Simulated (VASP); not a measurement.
# BP in VASP: further runs, part 2 of 2

VASP 6.6.1. Earlier steps stand in the parts before.

### 3 Single point, HSE06 (strain +4.9%)

Input file POSCAR:

```
BP
1.0
    0.0000000000      2.3785556859      2.3785556859
    2.3785556859      0.0000000000      2.3785556859
    2.3785556859      2.3785556859      0.0000000000
B P
1 1
Direct
    0.0000000000      0.0000000000      0.0000000000
    0.2500000000      0.2500000000      0.2500000000
```

Input file INCAR.step1:

```
PREC = Accurate ; ENCUT = 520
EDIFF = 1E-5 ; ISMEAR = 0
SIGMA = 0.01 ; LREAL = False
LASPH = True ; NELM = 100
ALGO = Normal ; ISIF = 2
LWAVE = True ; LCHARG = False
NBANDS = 11 ; GGA = PE
```

Input file INCAR.step2:

```
PREC = Accurate ; ENCUT = 520
EDIFF = 1E-7 ; ISMEAR = 0
SIGMA = 0.01 ; LREAL = False
LASPH = True ; NELM = 100
ALGO = Normal ; ISIF = 2
LWAVE = False ; LCHARG = False
GGA = PE ; LHFCALC = True
HFSCREEN = 0.2079 ; PRECFOCK = Normal
NBANDS = 11 ; ISTART = 1
```

Input file KPOINTS:

```
regular mesh
0
Gamma
  6 6 6
```

Potentials or basis: VASP PAW PBE potentials, release 64 (B, P).

Command:

```bash
cat potpaw_PBE.64/B/POTCAR potpaw_PBE.64/P/POTCAR > POTCAR
cp INCAR.step1 INCAR
mpirun -np 1 vasp_std > vasp.out
cp INCAR.step2 INCAR
mpirun -np 1 vasp_std > vasp.out
```

OUTCAR:

```text
PREC = Accurate
   ENCUT = 520
   EDIFF = 1E-7
   ISMEAR = 0
   LREAL = False
   LASPH = True
   NELM = 100
   ISIF = 2
   GGA = PE
   LHFCALC = True
   HFSCREEN = 0.2079
   PRECFOCK = Normal
   ISTART = 1

 ion  position               nearest neighbor table
   1  0.000  0.000  0.000-   2 2.06   2 2.06   2 2.06   2 2.06
   2  0.250  0.250  0.250-   1 2.06   1 2.06   1 2.06   1 2.06

  LATTYP: Found a face centered cubic cell.
 ALAT       =     4.7571113718

  Lattice vectors:

 A1 = (   0.0000000000,   2.3785556859,   2.3785556859)
 A2 = (   2.3785556859,   0.0000000000,   2.3785556859)
 A3 = (   2.3785556859,   2.3785556859,   0.0000000000)

Analysis of symmetry for initial positions (statically):
=====================================================================
 Subroutine PRICEL returns:
 Original cell was already a primitive cell.

 Routine SETGRP: Setting up the symmetry group for a
 face centered cubic supercell.

 Subroutine GETGRP returns: Found 24 space group operations
 (whereof 24 operations were pure point group operations)
 out of a pool of 48 trial point group operations.

[... 171 lines left out ...]
      1     -10.3782      2.00000
      2       5.4188      2.00000
      3       5.4188      2.00000
      4       5.4188      2.00000
      5       9.5644      0.00000
      6       9.5644      0.00000
      7       9.5644      0.00000
      8      11.9264      0.00000
      9      17.0797      0.00000
     10      18.4379      0.00000
     11      18.4379      0.00000
[... 197 lines left out ...]
 k-point    16 :      -0.3333    0.5000    0.1667
  band No.  band energies     occupation
      1      -5.6205      2.00000
      2      -3.0889      2.00000
      3       0.3989      2.00000
      4       0.5487      2.00000
      5      10.1430      0.00000
      6      10.5538      0.00000
      7      15.0356      0.00000
      8      15.5659      0.00000
      9      18.8851      0.00000
     10      21.6960      0.00000
     11      22.0676      0.00000

------------------------ aborting loop because EDIFF is reached ----------------------------------------

  FORCE on cell =-STRESS in cart. coord.  units (eV):
  Direction    XX          YY          ZZ          XY          YZ          ZX
  --------------------------------------------------------------------------------------
  -------------------------------------------------------------------------------------
  Total       -3.3748272     -3.3748272     -3.3748272      0.0000000      0.0000000      0.0000000
  in kB     -200.9056504   -200.9056504   -200.9056504      0.0000000      0.0000000      0.0000000
  external PRESSURE =    -200.9056504 kB  Pullay stress =       0.0000000 kB

 VOLUME and BASIS-vectors are now :
 -----------------------------------------------------------------------------
  energy-cutoff  :      520.00
  volume of cell :       26.91
      direct lattice vectors                 reciprocal lattice vectors
     0.000000000  2.378555686  2.378555686    -0.210211602  0.210211602  0.210211602
     2.378555686  0.000000000  2.378555686     0.210211602 -0.210211602  0.210211602
     2.378555686  2.378555686  0.000000000     0.210211602  0.210211602 -0.210211602

 POSITION                                       TOTAL-FORCE (eV/Angst)
 -----------------------------------------------------------------------------------
      0.00000      0.00000      0.00000        -0.000000     -0.000000     -0.000000
      1.18928      1.18928      1.18928         0.000000      0.000000      0.000000
 -----------------------------------------------------------------------------------
    total drift:                                0.000000     -0.000000      0.000000

  FREE ENERGIE OF THE ION-ELECTRON SYSTEM (eV)
  ---------------------------------------------------
  free  energy   TOTEN  =       -14.5563719886 eV

  energy  without entropy=      -14.5563719886  energy(sigma->0) =      -14.55637199
```

OSZICAR.step1:

```text
N       E                     dE             d eps       ncg     rms          rms(c)
DAV:   1     0.943963465482E+01    0.94396E+01   -0.38323E+03   352   0.641E+02
DAV:   2    -0.125136837663E+02   -0.21953E+02   -0.21237E+02   478   0.106E+02
DAV:   3    -0.131595464150E+02   -0.64586E+00   -0.64373E+00   449   0.162E+01
DAV:   4    -0.131623406918E+02   -0.27943E-02   -0.27940E-02   419   0.126E+00
DAV:   5    -0.131623578287E+02   -0.17137E-04   -0.17136E-04   426   0.984E-02    0.586E+00
DAV:   6    -0.127758152022E+02    0.38654E+00   -0.10171E+00   394   0.399E+00    0.319E+00
DAV:   7    -0.127208326703E+02    0.54983E-01   -0.12245E-01   424   0.178E+00    0.117E+00
DAV:   8    -0.127147979545E+02    0.60347E-02   -0.21114E-02   405   0.802E-01    0.141E-01
DAV:   9    -0.127151658218E+02   -0.36787E-03   -0.76713E-04   406   0.169E-01    0.728E-02
DAV:  10    -0.127153701783E+02   -0.20436E-03   -0.24858E-04   387   0.980E-02    0.245E-02
DAV:  11    -0.127153815104E+02   -0.11332E-04   -0.11269E-05   455   0.224E-02    0.219E-02
DAV:  12    -0.127153827845E+02   -0.12740E-05   -0.37560E-06   206   0.995E-03
   1 F= -.12715383E+02 E0= -.12715383E+02  d E =-.629049E-32
```

Wall time 5.5 min (1 thread of AMD EPYC 9R45 (Zen 5), shared host); peak memory 0.23 GiB.

Results:

```yaml
Free_energy: -14.5564 eV
Pressure: -20.1 GPa
Band_gap_on_the_k_mesh: 2.25 eV, indirect (least direct gap 4.15 eV)
```

Levels at points of the mesh, in eV from the valence-band top:
```csv
k point,band 1,band 2,band 3,band 4,band 5,band 6,band 7,band 8
"(0.00, 0.00, 0.00)",-15.80,0.00,0.00,0.00,4.15,4.15,4.15,6.51
"(0.50, 0.00, 0.00)",-12.68,-8.95,-1.73,-1.73,3.87,5.61,5.61,10.86
"(0.50, 0.50, 0.00)",-11.19,-8.81,-3.97,-3.97,2.31,2.54,12.47,12.47
```

Caveat: the cell differs from its parent crystal (strain +4.9%); the PAW data sets were made with another functional, which shifts forces and pressure a little. A k mesh can miss the band edges.

### 4 Single point, HSE06 (shear xy strain -5.8%)

Input file POSCAR:

```
BP
1.0
   -0.0652140721      2.2683155501      2.2683155501
    2.2683155501     -0.0652140721      2.2683155501
    2.2031014781      2.2031014781      0.0000000000
B P
1 1
Direct
   -0.0022320362     -0.0022320362      0.0022320362
    0.2522320362      0.2522320362      0.2477679638
```

Input file INCAR.step1:

```
  ALGO = Normal
  EDIFF = 1E-5
  ENCUT = 520
  GGA = PE
  ISIF = 2
  ISMEAR = 0
  LASPH = True
  LCHARG = False
  LREAL = False
  LWAVE = True
  NBANDS = 11
  NELM = 80
  PREC = Accurate
  SIGMA = 0.01
```

Input file INCAR.step2:

```
  ALGO = Normal
  EDIFF = 1E-7
  ENCUT = 520
  GGA = PE
  HFSCREEN = 0.2079
  ISIF = 2
  ISMEAR = 0
  ISTART = 1
  LASPH = True
  LCHARG = False
  LHFCALC = True
  LREAL = False
  LWAVE = False
  NBANDS = 11
  NELM = 80
  PREC = Accurate
  PRECFOCK = Normal
  SIGMA = 0.01
```

Input file KPOINTS:

```
k-points
0
Gamma
  6 6 6
```

Potentials or basis: VASP PAW PBE potentials, release 64 (B, P).

Command:

```bash
cat potpaw_PBE.64/B/POTCAR potpaw_PBE.64/P/POTCAR > POTCAR
cp INCAR.step1 INCAR
mpirun -np 1 vasp_std > vasp.out
cp INCAR.step2 INCAR
mpirun -np 1 vasp_std > vasp.out
```

OUTCAR:

```text
EDIFF = 1E-7
   ENCUT = 520
   GGA = PE
   HFSCREEN = 0.2079
   ISIF = 2
   ISMEAR = 0
   ISTART = 1
   LASPH = True
   LHFCALC = True
   LREAL = False
   NELM = 80
   PREC = Accurate
   PRECFOCK = Normal

 ion  position               nearest neighbor table
   1  0.998  0.998  0.002-   2 1.94   2 1.94   2 1.99   2 1.99
   2  0.252  0.252  0.248-   1 1.94   1 1.94   1 1.99   1 1.99

  LATTYP: Found a body centered orthorhombic cell.
 ALAT       =     3.1156559896
 B/A-ratio  =     1.0592020592
 C/A-ratio  =     1.4560757399

  Lattice vectors:

 A1 = (   0.0652140721,  -2.2683155501,  -2.2683155501)
 A2 = (  -0.0652140720,   2.2683155502,  -2.2683155501)
 A3 = (   2.2683155501,  -0.0652140721,   2.2683155501)

Analysis of symmetry for initial positions (statically):
=====================================================================
 Subroutine PRICEL returns:
 Original cell was already a primitive cell.

 Routine SETGRP: Setting up the symmetry group for a
 body centered orthorhombic supercell.

 Subroutine GETGRP returns: Found  4 space group operations
 (whereof  4 operations were pure point group operations)
 out of a pool of  8 trial point group operations.

The static configuration has the point symmetry C_2v.

Analysis of symmetry for dynamics (positions and initial velocities):
=====================================================================
 Subroutine PRICEL returns:
 Original cell was already a primitive cell.

 Routine SETGRP: Setting up the symmetry group for a
 body centered orthorhombic supercell.

 Subroutine GETGRP returns: Found  4 space group operations
 (whereof  4 operations were pure point group operations)
 out of a pool of  8 trial point group operations.

The dynamic configuration has the point symmetry C_2v.

 Subroutine INISYM returns: Found  4 space group operations
 (whereof  4 operations are pure point group operations),
 and found     1 'primitive' translations
[... 128 lines left out ...]
   HFSCREEN=    0.2079 screening length (either q_TF or 0.3 A-1)
   HFSCREENC=   0.2079 screening length for correlation (either q_TF or 0.3 A-1)
   ENCUTFOCK=  -1.0 apply spherical cutoff to Coloumb kernel
   IVDW    =     0    specifies the selected vdW correction
   LEPSILON=     F    determine dielectric tensor
   LRPA    =     F    only Hartree local field effects (RPA)
 non-spin polarized calculation
 Gauss-broadening in eV      SIGMA  =   0.01
  energy-cutoff  :      520.00
  volume of cell :       23.32
 maximum number of plane-waves:       642
  NGX = 18; NGY = 18; NGZ = 18

 number of electron       7.9999999 magnetization

 Free energy of the ion-electron system (eV)
  ---------------------------------------------------
  ext. energy  EPLUGINS =         0.00000000
  ---------------------------------------------------
  free energy    TOTEN  =       -14.77711679 eV

  energy without entropy =      -14.77711679  energy(sigma->0) =      -14.77711679

 E-fermi :   7.4004     XC(G=0):  -9.0136

 val. band max:        7.2874043367   @ k =   0.0000   0.0000   0.0000
 cond. band min:       8.6241118658   @ k =   0.5000   0.5000   0.0000
 fundamental gap:      1.3367075290
 Fermi energy:         7.4003880122

 k-point     1 :       0.0000    0.0000    0.0000
  band No.  band energies     occupation
      1     -10.0853      2.00000
      2       6.8095      2.00000
      3       6.9848      2.00000
      4       7.2874      2.00000
      5      10.8632      0.00000
      6      11.2218      0.00000
      7      11.9075      0.00000
      8      15.9025      0.00000
      9      19.7003      0.00000
     10      20.4721      0.00000
     11      20.5420      0.00000
[... 309 lines left out ...]
 k-point    24 :       0.5000    0.5000    0.1667
  band No.  band energies     occupation
      1      -5.4941      2.00000
      2      -1.2936      2.00000
      3       1.5752      2.00000
      4       2.5364      2.00000
      5       9.1940      0.00000
      6      12.9056      0.00000
      7      18.5402      0.00000
      8      18.5657      0.00000
      9      22.3226      0.00000
     10      23.6498      0.00000
     11      26.3100      0.00000

 [... further k-points ...]

------------------------ aborting loop because EDIFF is reached ----------------------------------------

  FORCE on cell =-STRESS in cart. coord.  units (eV):
  Direction    XX          YY          ZZ          XY          YZ          ZX
  --------------------------------------------------------------------------------------
  -------------------------------------------------------------------------------------
  Total       -0.1801379     -0.1801379     -0.2795520      1.6492734      0.0000000      0.0000000
  in kB      -12.3746945    -12.3746945    -19.2040108    113.2979256      0.0000000      0.0000000
  external PRESSURE =     -14.6511333 kB  Pullay stress =       0.0000000 kB

 VOLUME and BASIS-vectors are now :
 -----------------------------------------------------------------------------
  energy-cutoff  :      520.00
  volume of cell :       23.32
      direct lattice vectors                 reciprocal lattice vectors
    -0.065214072  2.268315550  2.268315550    -0.214267689  0.214267689  0.220427885
     2.268315550 -0.065214072  2.268315550     0.214267689 -0.214267689  0.220427885
     2.203101478  2.203101478  0.000000000     0.226952778  0.226952778 -0.220427885

 POSITION                                       TOTAL-FORCE (eV/Angst)
 -----------------------------------------------------------------------------------
      2.20310      2.20310      4.52651         0.000000      0.000000     -0.007865
      1.10155      1.10155      1.14428        -0.000000     -0.000000      0.007865
 -----------------------------------------------------------------------------------
    total drift:                               -0.000000     -0.000000     -0.000001

  FREE ENERGIE OF THE ION-ELECTRON SYSTEM (eV)
  ---------------------------------------------------
  free  energy   TOTEN  =       -14.7771167906 eV

  energy  without entropy=      -14.7771167906  energy(sigma->0) =      -14.77711679
```

OUTCAR.step1:

```text
EDIFF = 1E-5
   ENCUT = 520
   GGA = PE
   ISIF = 2
   ISMEAR = 0
[... 559 lines left out ...]
 -----------------------------------------------------------------------------------
      2.20310      2.20310      4.52651         0.000000      0.000000     -0.026869
      1.10155      1.10155      1.14428        -0.000000     -0.000000      0.026869
 -----------------------------------------------------------------------------------
    total drift:                               -0.000000     -0.000000      0.000640

  FREE ENERGIE OF THE ION-ELECTRON SYSTEM (eV)
  ---------------------------------------------------
  free  energy   TOTEN  =       -12.8678962791 eV

  energy  without entropy=      -12.8678962791  energy(sigma->0) =      -12.86789628
```

OSZICAR.step1:

```text
N       E                     dE             d eps       ncg     rms          rms(c)
DAV:   1     0.943935876388E+01    0.94394E+01   -0.39801E+03  1012   0.661E+02
DAV:   2    -0.129978461364E+02   -0.22437E+02   -0.21098E+02  1398   0.110E+02
DAV:   3    -0.135890837230E+02   -0.59124E+00   -0.58973E+00  1296   0.156E+01
DAV:   4    -0.135912665947E+02   -0.21829E-02   -0.21826E-02  1197   0.111E+00
DAV:   5    -0.135912777427E+02   -0.11148E-04   -0.11148E-04  1230   0.794E-02    0.724E+00
DAV:   6    -0.129687506771E+02    0.62253E+00   -0.14165E+00  1165   0.516E+00    0.388E+00
DAV:   7    -0.128752228293E+02    0.93528E-01   -0.23894E-01  1260   0.246E+00    0.135E+00
DAV:   8    -0.128673601531E+02    0.78627E-02   -0.27859E-02  1194   0.960E-01    0.204E-01
DAV:   9    -0.128677091199E+02   -0.34897E-03   -0.80917E-04  1195   0.190E-01    0.122E-01
DAV:  10    -0.128678875086E+02   -0.17839E-03   -0.24928E-04  1161   0.997E-02    0.249E-02
DAV:  11    -0.128678962791E+02   -0.87705E-05   -0.90287E-06  1187   0.208E-02
   1 F= -.12867896E+02 E0= -.12867896E+02  d E =-.236174E-15
```

It took 24 min on 1 thread of AMD EPYC 7R13 (Zen 3), shared host; peak memory 0.22 GiB.

What came out:

| Item | Value |
| --- | --- |
| Free energy | -14.7771 eV |
| Pressure | -1.5 GPa |
| Largest force | 0.008 eV/Å |
| Band gap on the k mesh | 1.34 eV, indirect (least direct gap 3.58 eV) |

Forces on the atoms (eV/Å):
```
B    0.000  0.000 -0.008
P    0.000  0.000  0.008
```

Caveat: the cell differs from its parent crystal (shear xy strain -5.8%); the PAW data sets were made with another functional, which shifts forces and pressure a little. A k mesh can miss the band edges.

### 5 The runs side by side

```tsv
cell	gap on the mesh (eV)	pressure (GPa)
a = 3.208 Å, angles 60.0°, 2 atoms	2.06	-1.9
a = 3.364 Å, angles 60.0°, 2 atoms	2.25	-20.1
a = 3.209, b = 3.209, c = 3.116 Å, angles 61.0, 61.0, 61.9°, 2 atoms	1.34	-1.5
```

Alike in all rows: task single point; level HSE06; potentials or basis VASP PAW PBE potentials, release 64 (B, P); no spin polarisation; k mesh 6 × 6 × 6; cutoff (eV) 520; smearing gaussian 0.01 eV.

Caveats: the PAW data sets were made with another functional, which shifts forces and pressure a little.

Absolute energies hang on the potentials; compare differences alone.
